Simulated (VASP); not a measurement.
# KH2Cl3 (P4/mmm) in VASP: a series of runs

The runs below take KH2Cl3 through single point, with PBE.

All numbers are computed with VASP 6.6.1; they aren't measurements. Logs are shortened: lines on timing, memory, paths and dates and some standing lists are left out, and cuts for length are marked.

## Step 1: The cell of the first run

Symmetry: P4/mmm, No. 123, tetragonal system. The conventional cell has a = 4.359 Å, b = 4.359 Å, c = 6.998 Å, α = 90.00°, β = 90.00°, γ = 90.00°. K (site symmetry 4/mmm) has 4 H at 3.13 to 3.87 Å and 8 Cl at 3.31 Å within 4.1 Å. H (site symmetry 4mm) has 1 H at 0.75 Å within 1.0 Å. Cl (site symmetry 4mm) has 2 Cl at 2.28 to 2.43 Å within 3.0 Å. Cl (site symmetry 4/mmm) has 2 Cl at 2.28 Å and 8 H at 3.11 Å within 3.2 Å.

The cell was generated, and may not be a known phase.

## Step 2: Single point, PBE

File INCAR:

```
  ALGO = Normal
  EDIFF = 1E-6
  ENCUT = 500
  GGA = PE
  GGA_COMPAT = F
  ISIF = 2
  ISMEAR = 0
  LASPH = T
  LCHARG = F
  LREAL = F
  LWAVE = F
  NBANDS = 25
  NELM = 120
  PREC = Accurate
  SIGMA = 0.15
```

File KPOINTS:

```
k-points
0
Gamma
  3 3 1
```

File POSCAR:

```
KH2Cl3
1.0
    4.3594562799      0.0000000000      0.0000000000
    0.0000000000      4.3594562799      0.0000000000
    0.0000000000      0.0000000000      6.9975945498
K H Cl
1 2 3
Direct
    0.0000000000      0.0000000000      0.0000000000
    0.0000000000      0.0000000000      0.4466197517
    0.0000000000      0.0000000000      0.5533802483
    0.5000000000      0.5000000000      0.1735172762
    0.5000000000      0.5000000000      0.5000000000
    0.5000000000      0.5000000000      0.8264827238
```

Potentials or basis: VASP PAW PBE potentials, release 64 (K_sv, H, Cl).

Run with:

```bash
cat potpaw_PBE.64/K_sv/POTCAR potpaw_PBE.64/H/POTCAR potpaw_PBE.64/Cl/POTCAR > POTCAR
mpirun -np 1 vasp_std > vasp.out
```

OUTCAR:

```text
EDIFF = 1E-6
   ENCUT = 500
   GGA = PE
   ISIF = 2
   ISMEAR = 0
   LASPH = T
   LREAL = F
   NELM = 120
   PREC = Accurate

 ion  position               nearest neighbor table
   1  0.000  0.000  0.000-
   2  0.000  0.000  0.447-   3 0.75
   3  0.000  0.000  0.553-   2 0.75
   4  0.500  0.500  0.174-   5 2.28   6 2.43
   5  0.500  0.500  0.500-   4 2.28   6 2.28
   6  0.500  0.500  0.826-   5 2.28   4 2.43

  LATTYP: Found a simple tetragonal cell.
 ALAT       =     4.3594562799
 C/A-ratio  =     1.6051530513

  Lattice vectors:

 A1 = (   4.3594562799,   0.0000000000,   0.0000000000)
 A2 = (   0.0000000000,   4.3594562799,   0.0000000000)
 A3 = (   0.0000000000,   0.0000000000,   6.9975945498)

Analysis of symmetry for initial positions (statically):
=====================================================================
 Subroutine PRICEL returns:
 Original cell was already a primitive cell.

 Routine SETGRP: Setting up the symmetry group for a
 simple tetragonal supercell.

 Subroutine GETGRP returns: Found 16 space group operations
 (whereof 16 operations were pure point group operations)
 out of a pool of 16 trial point group operations.

The static configuration has the point symmetry D_4h.

Analysis of symmetry for dynamics (positions and initial velocities):
=====================================================================
 Subroutine PRICEL returns:
 Original cell was already a primitive cell.

 Routine SETGRP: Setting up the symmetry group for a
 simple tetragonal supercell.

 Subroutine GETGRP returns: Found 16 space group operations
 (whereof 16 operations were pure point group operations)
 out of a pool of 16 trial point group operations.

The dynamic configuration has the point symmetry D_4h.

 Subroutine INISYM returns: Found 16 space group operations
 (whereof 16 operations are pure point group operations),
 and found     1 'primitive' translations

----------------------------------------------------------------------------------------

                                     Primitive cell

  volume of cell :     132.9883

  direct lattice vectors                    reciprocal lattice vectors
     4.359456280  0.000000000  0.000000000     0.229386404  0.000000000  0.000000000
     0.000000000  4.359456280  0.000000000     0.000000000  0.229386404  0.000000000
     0.000000000  0.000000000  6.997594550     0.000000000  0.000000000  0.142906251

  length of vectors
     4.359456280  4.359456280  6.997594550     0.229386404  0.229386404  0.142906251

  position of ions in fractional coordinates (direct lattice)
     0.000000000  0.000000000  0.000000000
     0.000000000  0.000000000  0.446619752
     0.000000000  0.000000000  0.553380248
     0.500000000  0.500000000  0.173517276
     0.500000000  0.500000000  0.500000000
     0.500000000  0.500000000  0.826482724

  ion indices of the primitive-cell ions
   primitive index   ion index
                 1           1
                 2           2
                 3           3
                 4           4
                 5           5
                 6           6

----------------------------------------------------------------------------------------

 KPOINTS: k-points

Automatic generation of k-mesh.
 Grid dimensions read from file:
 generate k-points for:    3    3    1

 Generating k-lattice:

  Cartesian coordinates                     Fractional coordinates (reciprocal lattice)
     0.076462135  0.000000000  0.000000000     0.333333333  0.000000000  0.000000000
     0.000000000  0.076462135  0.000000000     0.000000000  0.333333333  0.000000000
     0.000000000  0.000000000  0.142906251     0.000000000  0.000000000  1.000000000

  Length of vectors
     0.076462135  0.076462135  0.142906251

  Shift w.r.t. Gamma in fractional coordinates (k-lattice)
     0.000000000  0.000000000  0.000000000

 Subroutine IBZKPT returns following result:
 ===========================================

 Found      3 irreducible k-points:

 Following reciprocal coordinates:
            Coordinates               Weight
  0.000000  0.000000  0.000000      1.000000
  0.333333  0.000000  0.000000      4.000000
  0.333333  0.333333  0.000000      4.000000
   k-points           NKPTS =      3   k-points in BZ     NKDIM =      3   number of bands    NBANDS=     25
   number of dos      NEDOS =    301   number of ions     NIONS =      6
   total plane-waves  NPLWV =  55296
   dimension x,y,z NGX =    32 NGY =   32 NGZ =   54
   dimension x,y,z NGXF=    64 NGYF=   64 NGZF=  108
   ions per type =               1   2   3
   NGX,Y,Z   is equivalent  to a cutoff of  12.20, 12.20, 12.83 a.u.
   NGXF,Y,Z  is equivalent  to a cutoff of  24.41, 24.41, 25.66 a.u.
 SYSTEM =  unknown system
   PREC   = accura    normal or accurate (medium, high low for compatibility)
   ISTART =      0    job   : 0-new  1-cont  2-samecut
   ICHARG =      2    charge: 1-file 2-atom 10-const
   ISPIN  =      1    spin polarized calculation?
   LNONCOLLINEAR =      F non collinear calculations
   LSORBIT =      F    spin-orbit coupling
   LASPH  =      T    aspherical Exc in radial PAW
   ENCUT  =  500.0 eV  36.75 Ry    6.06 a.u.   7.95  7.95 12.76*2*pi/ulx,y,z
   NELM   =    120;   NELMIN=  2; NELMDL= -5     # of ELM steps
   EDIFF  = 0.1E-05   stopping-criterion for ELM
   LREAL  =      F    real-space projection
   EDIFFG = 0.1E-04   stopping-criterion for IOM
   NSW    =      0    number of steps for IOM
   IBRION =     -1    ionic relax: 0-MD 1-quasi-New 2-CG
   NFREE  =      0    steps in history (QN), initial steepest desc. (CG)
   ISIF   =      2    stress and relaxation
   ISYM   =      2    0-nonsym 1-usesym 2-fastsym
   POTIM  = 0.5000    time-step for ionic-motion
   TEBEG  =    0.0;   TEEND  =   0.0 temperature during run
   PSTRESS=    0.0 pullay stress
   NELECT =      32.0000    total number of electrons
   NUPDOWN=      -1.0000    fix difference up-down
   EMIN   =  10.00;   EMAX   =-10.00  energy-range for DOS
   EFERMI =   0.00;   METHOD = LEGACY
   ISMEAR =     0;   SIGMA  =   0.15  broadening in eV -4-tet -1-fermi 0-gaus
   EFERMI_NEDOS =   21; number of points for ismear=-14 and -15
   IALGO  =     38    algorithm
   IMIX   =      4    mixing-type and parameters
     AMIX     =   0.40;   BMIX     =  1.00
     AMIX_MAG =   1.60;   BMIX_MAG =  1.00
  volume/ion in A,a.u.               =      22.16       149.57
  Fermi-wavevector in a.u.,A,eV,Ry     =   1.018248  1.924210 14.106922  1.036830
  Thomas-Fermi vector in A             =   2.151695
   LORBIT       =      0    0 simple, 1 ext, 2 COOP (PROOUT), +10 PAW based schemes
   GGA     = PE    functional components
   LHFCALC =     F    Hartree Fock is set to
   AEXX    =    0.0000 exact exchange contribution
   IVDW    =     0    specifies the selected vdW correction
   LEPSILON=     F    determine dielectric tensor
   LRPA    =     F    only Hartree local field effects (RPA)
 non-spin polarized calculation
 Gauss-broadening in eV      SIGMA  =   0.15
  energy-cutoff  :      500.00
  volume of cell :      132.99
 maximum number of plane-waves:      3380
 NGX is ok and might be reduce to    32
   NGX = 15   NGY = 15   NGZ = 25

 number of electron      32.0000009 magnetization

 Free energy of the ion-electron system (eV)
  ---------------------------------------------------
  ext. energy  EPLUGINS =         0.00000000
  ---------------------------------------------------
  free energy    TOTEN  =       -18.64911299 eV

  energy without entropy =      -18.64911299  energy(sigma->0) =      -18.64911299

 E-fermi :  -0.5666     XC(G=0):  -7.5225

 val. band max:       -1.3033079003   @ k =   0.3333   0.0000   0.0000
 cond. band min:       3.9359504332   @ k =   0.0000   0.0000   0.0000
 fundamental gap:      5.2392583335
 Fermi energy:        -0.5666037689

 k-point     1 :       0.0000    0.0000    0.0000
  band No.  band energies     occupation
      1     -29.6186      2.00000
      2     -16.4148      2.00000
      3     -14.5461      2.00000
      4     -13.7427      2.00000
      5     -13.0777      2.00000
      6     -13.0777      2.00000
[... 17 lines left out ...]
     24       8.7048      0.00000
     25       9.1459      0.00000

 k-point     2 :       0.3333    0.0000    0.0000
  band No.  band energies     occupation
      1     -29.6153      2.00000
      2     -16.4155      2.00000
      3     -14.4914      2.00000
      4     -13.8116      2.00000
      5     -13.0977      2.00000
      6     -13.0646      2.00000
[... 17 lines left out ...]
     24       7.9869      0.00000
     25       8.0773      0.00000

 k-point     3 :       0.3333    0.3333    0.0000
  band No.  band energies     occupation
      1     -29.6123      2.00000
      2     -16.3805      2.00000
      3     -14.4596      2.00000
      4     -13.7508      2.00000
      5     -13.1363      2.00000
      6     -13.1018      2.00000
[... 17 lines left out ...]
     24       8.0478      0.00000
     25       8.5053      0.00000

------------------------ aborting loop because EDIFF is reached ----------------------------------------

  FORCE on cell =-STRESS in cart. coord.  units (eV):
  Direction    XX          YY          ZZ          XY          YZ          ZX
  --------------------------------------------------------------------------------------
  -------------------------------------------------------------------------------------
  Total        0.5864889      0.5864889     -0.2705846      0.0000000      0.0000000      0.0000000
  in kB        7.0657289      7.0657289     -3.2598693      0.0000000      0.0000000      0.0000000
  external PRESSURE =       3.6238629 kB  Pullay stress =       0.0000000 kB

 VOLUME and BASIS-vectors are now :
 -----------------------------------------------------------------------------
  energy-cutoff  :      500.00
  volume of cell :      132.99
      direct lattice vectors                 reciprocal lattice vectors
     4.359456280  0.000000000  0.000000000     0.229386404  0.000000000  0.000000000
     0.000000000  4.359456280  0.000000000     0.000000000  0.229386404  0.000000000
     0.000000000  0.000000000  6.997594550     0.000000000  0.000000000  0.142906251

 POSITION                                       TOTAL-FORCE (eV/Angst)
 -----------------------------------------------------------------------------------
      0.00000      0.00000      0.00000         0.000000      0.000000     -0.000000
      0.00000      0.00000      3.12526         0.000000     -0.000000      0.079232
      0.00000      0.00000      3.87233        -0.000000      0.000000     -0.079232
      2.17973      2.17973      1.21420         0.000000      0.000000     -0.007705
      2.17973      2.17973      3.49880         0.000000      0.000000     -0.000000
      2.17973      2.17973      5.78339         0.000000     -0.000000      0.007705
 -----------------------------------------------------------------------------------
    total drift:                                0.000000     -0.000000      0.000000

  FREE ENERGIE OF THE ION-ELECTRON SYSTEM (eV)
  ---------------------------------------------------
  free  energy   TOTEN  =       -18.6491129926 eV

  energy  without entropy=      -18.6491129926  energy(sigma->0) =      -18.64911299
```

Run time: 14 s. Hardware: 1 thread of Intel Xeon 8481C, shared host; peak memory 0.22 GiB.

Results:

```
Free energy            : -18.6491 eV
Pressure               : 0.4 GPa
Largest force          : 0.079 eV/Å
Band gap on the k mesh : 5.24 eV
```

Forces in eV/Å, atoms in the order of the input:
```
K    0.000  0.000  0.000
H    0.000  0.000  0.079
H    0.000  0.000 -0.079
Cl   0.000  0.000 -0.008
Cl   0.000  0.000  0.000
Cl   0.000  0.000  0.008
```

Caveat: the k points lie up to 0.90 Å⁻¹ apart.

## Step 3: Single point, PBE

This run uses another cell than the first one, of 24.62 Å³/atom.

File INCAR:

```
SYSTEM = KH2Cl3
  ALGO = Normal
  EDIFF = 1E-6
  ENCUT = 500
  GGA = PE
  GGA_COMPAT = .FALSE.
  ISIF = 2
  ISMEAR = 0
  LASPH = .TRUE.
  LCHARG = .FALSE.
  LREAL = .FALSE.
  LWAVE = .FALSE.
  NBANDS = 25
  NELM = 120
  PREC = Accurate
  SIGMA = 0.15
```

File KPOINTS:

```
k-points
0
G
  3 3 2
  0 0 0
```

File POSCAR:

```
KH2Cl3
1.0
    4.3437967336      0.0000000000      0.0000000000
    0.0000000000      4.3437967336      0.0000000000
    0.0000000000      0.0000000000      7.8288625194
K H Cl
1 2 3
Direct
    0.0000000000      0.0000000000      0.0000000000
    0.0000000000      0.0000000000      0.5475864106
    0.0000000000      0.0000000000      0.4524135894
    0.5000000000      0.5000000000      0.7936554556
    0.5000000000      0.5000000000      0.2063445444
    0.5000000000      0.5000000000      0.5000000000
```

Potentials or basis: VASP PAW PBE potentials, release 64 (K_sv, H, Cl).

Run with:

```bash
cat potpaw_PBE.64/K_sv/POTCAR potpaw_PBE.64/H/POTCAR potpaw_PBE.64/Cl/POTCAR > POTCAR
mpirun -np 1 vasp_std > vasp.out
```

Run time: 19 s. Hardware: 1 thread of Intel Xeon 8481C, shared host; peak memory 0.24 GiB.

Results (log left out):

```yaml
Free_energy: -16.9918 eV
Pressure: 0.0 GPa
Largest_force: 0.033 eV/Å
Band_gap_on_the_k_mesh: 1.90 eV (least direct gap 1.94 eV)
```

Forces in eV/Å, atoms in the order of the input:
```
K    0.000  0.000  0.000
H    0.000  0.000  0.002
H    0.000  0.000 -0.002
Cl   0.000  0.000 -0.033
Cl   0.000  0.000  0.033
Cl   0.000  0.000  0.000
```

Stress tensor (GPa, compression positive):
```
 0.13  0.00  0.00
 0.00  0.13  0.00
 0.00  0.00 -0.23
```

Levels at points of the mesh, in eV from the valence-band top:
```tsv
k point	band 14	band 15	band 16	band 17	band 18	band 19
(0.00, 0.00, 0.00)	-1.18	-0.19	-0.19	3.38	5.12	6.01
(0.00, 0.00, 0.50)	-0.51	-0.04	-0.04	1.90	4.77	6.39
```

Caveat: the k points lie up to 0.48 Å⁻¹ apart.
